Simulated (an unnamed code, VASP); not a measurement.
# Mg2Sn: VASP beside the unnamed code

```xyz
3
Lattice="0.0000 3.3799 3.3799 3.3799 0.0000 3.3799 3.3799 3.3799 0.0000" Properties=species:S:1:pos:R:3 pbc="T T T"
Sn    0.0000    0.0000    0.0000
Mg    1.6900    1.6900    1.6900
Mg    5.0699    5.0699    5.0699
```

Alike in both runs: task single point; functional HSE06; k mesh 4 × 4 × 4; occupations fermi-dirac, width 0.02 eV; no spin polarisation.

|  | VASP | unnamed code |
| --- | --- | --- |
| version | VASP 6.6.1 | unnamed code |
| potentials or method | VASP PAW PBE potentials, release 64 (Sn_d, Mg) | plane waves, PAW |
| plane-wave cutoff (eV) | 520 | 420 |
| valence electrons in the cell | 18 | 34 |

The unnamed code gave:

* pressure (GPa): 0.1

Q: Which values does VASP return?

A: Pressure (GPa): -0.1.

VASP's potentials hold 18 valence electrons a cell and the unnamed code's 34, so a difference there can come from the potentials and not from the codes. The unnamed code's warnings: stress exchange threshold loose, stress scf threshold loose.

Cost of the runs:

- unnamed code: 26 s of wall time on 1 NVIDIA H100 GPU, with 2 threads of an AMD EPYC 7R13 (Zen 3).

Each time is that of a single run on a host shared with other jobs, which can slow it. A time includes anything else that the run computed. The unnamed code was a development build. These times show the scale of the cost.
